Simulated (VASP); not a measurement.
# Si2Ge (P-3m1) in VASP: single point with r2SCAN

Aim: the single point of Si2Ge with r2SCAN.

Program: VASP 6.6.1. These are calculated values, not measurements. Logs are shortened: lines on timing, memory, paths and dates and some standing lists are left out, and cuts for length are marked.

## Step 1: The cell of the first run

The structure is trigonal, space group P-3m1 (No. 164). Conventional cell: a = 3.899 Å, b = 3.899 Å, c = 9.542 Å, α = 90.00°, β = 90.00°, γ = 120.00°. Within 3.1 Å of Si (site symmetry 3m) lie 4 Si at 2.35 to 2.38 Å. Within 3.1 Å of Si (site symmetry 3m) lie 1 Si at 2.35 Å and 3 Ge at 2.39 Å. Ge (site symmetry 3m) has 3 Si at 2.39 Å and 1 Ge at 2.46 Å within 3.2 Å.

## Step 2: Single point, r2SCAN

POSCAR reads:

```
Si2Ge
1.0
    3.8989921695      0.0000000000      0.0000000000
   -1.9494960847      3.3766262679      0.0000000000
    0.0000000000      0.0000000000      9.5421657084
Si Ge
4 2
Direct
    0.6666666667      0.3333333333      0.5401940173
    0.3333333333      0.6666666667      0.2131019904
    0.3333333333      0.6666666667      0.4598059827
    0.6666666667      0.3333333333      0.7868980096
    0.0000000000      0.0000000000      0.8713401613
    0.0000000000      0.0000000000      0.1286598387
```

INCAR.step1 reads:

```
SYSTEM = Si2Ge
  ALGO = Normal
  EDIFF = 1E-4
  ENCUT = 520
  GGA = PE
  ISMEAR = 0
  LASPH = .TRUE.
  LCHARG = .FALSE.
  LREAL = .FALSE.
  LWAVE = .TRUE.
  NBANDS = 31
  NELM = 80
  PREC = Accurate
  SIGMA = 0.01
```

INCAR.step2 reads:

```
SYSTEM = Si2Ge
  ALGO = Normal
  EDIFF = 1E-6
  ENCUT = 520
  ISIF = 2
  ISMEAR = 0
  ISTART = 1
  LASPH = .TRUE.
  LCHARG = .FALSE.
  LMIXTAU = .TRUE.
  LREAL = .FALSE.
  LWAVE = .FALSE.
  METAGGA = R2SCAN
  NBANDS = 31
  NELM = 80
  PREC = Accurate
  SIGMA = 0.01
```

KPOINTS reads:

```
k-points
0
G
  12 12 4
  0 0 0
```

Potentials or basis: VASP PAW PBE potentials, release 64 (Si, Ge_d).

Started as:

```sh
cat potpaw_PBE.64/Si/POTCAR potpaw_PBE.64/Ge_d/POTCAR > POTCAR
cp INCAR.step1 INCAR
mpirun -np 1 vasp_std > vasp.out
cp INCAR.step2 INCAR
mpirun -np 1 vasp_std > vasp.out
```

OUTCAR:

```text
SYSTEM = Si2Ge
   EDIFF = 1E-6
   ENCUT = 520
   ISIF = 2
   ISMEAR = 0
   ISTART = 1
   LASPH = .TRUE.
   LREAL = .FALSE.
   METAGGA = R2SCAN
   NELM = 80
   PREC = Accurate

 ion  position               nearest neighbor table
   1  0.667  0.333  0.540-   4 2.35   3 2.38   3 2.38   3 2.38
   2  0.333  0.667  0.213-   3 2.35   6 2.39   6 2.39   6 2.39
   3  0.333  0.667  0.460-   2 2.35   1 2.38   1 2.38   1 2.38
   4  0.667  0.333  0.787-   1 2.35   5 2.39   5 2.39   5 2.39
   5  0.000  0.000  0.871-   4 2.39   4 2.39   4 2.39   6 2.46
   6  0.000  0.000  0.129-   2 2.39   2 2.39   2 2.39   5 2.46

  LATTYP: Found a hexagonal cell.
 ALAT       =     3.8989921695
 C/A-ratio  =     2.4473415933

  Lattice vectors:

 A1 = (   3.8989921695,   0.0000000000,   0.0000000000)
 A2 = (  -1.9494960847,   3.3766262679,   0.0000000000)
 A3 = (   0.0000000000,   0.0000000000,   9.5421657084)

Analysis of symmetry for initial positions (statically):
=====================================================================
 Subroutine PRICEL returns:
 Original cell was already a primitive cell.

 Routine SETGRP: Setting up the symmetry group for a
 hexagonal supercell.

 Subroutine GETGRP returns: Found 12 space group operations
 (whereof 12 operations were pure point group operations)
 out of a pool of 24 trial point group operations.

The static configuration has the point symmetry D_3d.

Analysis of symmetry for dynamics (positions and initial velocities):
=====================================================================
 Subroutine PRICEL returns:
 Original cell was already a primitive cell.

 Routine SETGRP: Setting up the symmetry group for a
 hexagonal supercell.

 Subroutine GETGRP returns: Found 12 space group operations
 (whereof 12 operations were pure point group operations)
 out of a pool of 24 trial point group operations.

The dynamic configuration has the point symmetry D_3d.

 Subroutine INISYM returns: Found 12 space group operations
 (whereof 12 operations are pure point group operations),
 and found     1 'primitive' translations

----------------------------------------------------------------------------------------

[... 99 lines left out ...]
   NELM   =     80;   NELMIN=  2; NELMDL=  0     # of ELM steps
   EDIFF  = 0.1E-05   stopping-criterion for ELM
   LREAL  =      F    real-space projection
   EDIFFG = 0.1E-04   stopping-criterion for IOM
   NSW    =      0    number of steps for IOM
   IBRION =     -1    ionic relax: 0-MD 1-quasi-New 2-CG
   NFREE  =      0    steps in history (QN), initial steepest desc. (CG)
   ISIF   =      2    stress and relaxation
   ISYM   =      2    0-nonsym 1-usesym 2-fastsym
   POTIM  = 0.5000    time-step for ionic-motion
   TEBEG  =    0.0;   TEEND  =   0.0 temperature during run
   PSTRESS=    0.0 pullay stress
   NELECT =      44.0000    total number of electrons
   NUPDOWN=      -1.0000    fix difference up-down
   EMIN   =  10.00;   EMAX   =-10.00  energy-range for DOS
   EFERMI =   0.00;   METHOD = LEGACY
   ISMEAR =     0;   SIGMA  =   0.01  broadening in eV -4-tet -1-fermi 0-gaus
   EFERMI_NEDOS =   21; number of points for ismear=-14 and -15
   IALGO  =     38    algorithm
   IMIX   =      4    mixing-type and parameters
     AMIX     =   0.40;   BMIX     =  1.00
     AMIX_MAG =   1.60;   BMIX_MAG =  1.00
  volume/ion in A,a.u.               =      20.94       141.30
  Fermi-wavevector in a.u.,A,eV,Ry     =   1.153980  2.180706 18.118468  1.331670
  Thomas-Fermi vector in A             =   2.290620
   LORBIT       =      0    0 simple, 1 ext, 2 COOP (PROOUT), +10 PAW based schemes
   METAGGA = R2SCAN    functional components
   LHFCALC =     F    Hartree Fock is set to
   AEXX    =    0.0000 exact exchange contribution
   IVDW    =     0    specifies the selected vdW correction
   LEPSILON=     F    determine dielectric tensor
   LRPA    =     F    only Hartree local field effects (RPA)
 non-spin polarized calculation
 Gauss-broadening in eV      SIGMA  =   0.01
  energy-cutoff  :      520.00
  volume of cell :      125.63
 maximum number of plane-waves:      3432
 NGX is ok and might be reduce to    30
   NGX = 15   NGY = 15   NGZ = 35

 number of electron      43.9999981 magnetization

 Free energy of the ion-electron system (eV)
  ---------------------------------------------------
  ext. energy  EPLUGINS =         0.00000000
  ---------------------------------------------------
  free energy    TOTEN  =       -62.78719607 eV

  energy without entropy =      -62.78719607  energy(sigma->0) =      -62.78719607

 E-fermi :   5.5020     XC(G=0): -10.1983

 val. band max:        5.3945087507   @ k =   0.0000   0.0000   0.0000
 cond. band min:       6.1775372796   @ k =   0.0000   0.4167   0.2500
 fundamental gap:      0.7830285289
 Fermi energy:         5.5019581813

 k-point     1 :       0.0000    0.0000    0.0000
  band No.  band energies     occupation
      1     -19.6946      2.00000
      2     -19.6009      2.00000
      3     -19.6009      2.00000
      4     -19.5642      2.00000
      5     -19.5642      2.00000
      6     -19.5447      2.00000
[... 805 lines left out ...]
     30      10.0068      0.00000
     31      10.4371      0.00000

 [... further k-points ...]

------------------------ aborting loop because EDIFF is reached ----------------------------------------

  FORCE on cell =-STRESS in cart. coord.  units (eV):
  Direction    XX          YY          ZZ          XY          YZ          ZX
  --------------------------------------------------------------------------------------
  -------------------------------------------------------------------------------------
  Total       -0.0835991     -0.0835991     -0.0751891     -0.0000000      0.0000000      0.0000000
  in kB       -1.0661786     -1.0661786     -0.9589218     -0.0000000      0.0000000      0.0000000
  external PRESSURE =      -1.0304263 kB  Pullay stress =       0.0000000 kB

 VOLUME and BASIS-vectors are now :
 -----------------------------------------------------------------------------
  energy-cutoff  :      520.00
  volume of cell :      125.63
      direct lattice vectors                 reciprocal lattice vectors
     3.898992170  0.000000000  0.000000000     0.256476535  0.148076796  0.000000000
    -1.949496085  3.376626268  0.000000000     0.000000000  0.296153593  0.000000000
     0.000000000  0.000000000  9.542165708     0.000000000  0.000000000  0.104798012

 POSITION                                       TOTAL-FORCE (eV/Angst)
 -----------------------------------------------------------------------------------
      1.94950      1.12554      5.15462        -0.000000      0.000000      0.001170
     -0.00000      2.25108      2.03345        -0.000000      0.000000      0.016983
     -0.00000      2.25108      4.38754        -0.000000     -0.000000     -0.001170
      1.94950      1.12554      7.50871         0.000000     -0.000000     -0.016983
      0.00000      0.00000      8.31447         0.000000     -0.000000     -0.015747
      0.00000      0.00000      1.22769        -0.000000      0.000000      0.015747
 -----------------------------------------------------------------------------------
    total drift:                                0.000000      0.000000      0.000000

  FREE ENERGIE OF THE ION-ELECTRON SYSTEM (eV)
  ---------------------------------------------------
  free  energy   TOTEN  =       -62.7871960739 eV

  energy  without entropy=      -62.7871960739  energy(sigma->0) =      -62.78719607
```

Run time: 9.5 min. Hardware: 1 thread of Intel Xeon Platinum 8488C (Sapphire Rapids), shared host; peak memory 0.39 GiB.

What came out:

| Quantity | Value |
| --- | --- |
| Free energy | -62.7872 eV |
| Pressure | -0.1 GPa |
| Largest force | 0.017 eV/Å |
| Band gap on the k mesh | 0.78 eV (least direct gap 1.56 eV) |

Forces on the atoms (eV/Å):
```
Si   0.000  0.000  0.001
Si   0.000  0.000  0.017
Si   0.000  0.000 -0.001
Si   0.000  0.000 -0.017
Ge   0.000  0.000 -0.016
Ge   0.000  0.000  0.016
```

Caveat: semilocal functionals underestimate gaps, and a narrow one can read as zero; the PAW data sets were made with another functional, which shifts forces and pressure a little. A k mesh can miss the band edges.
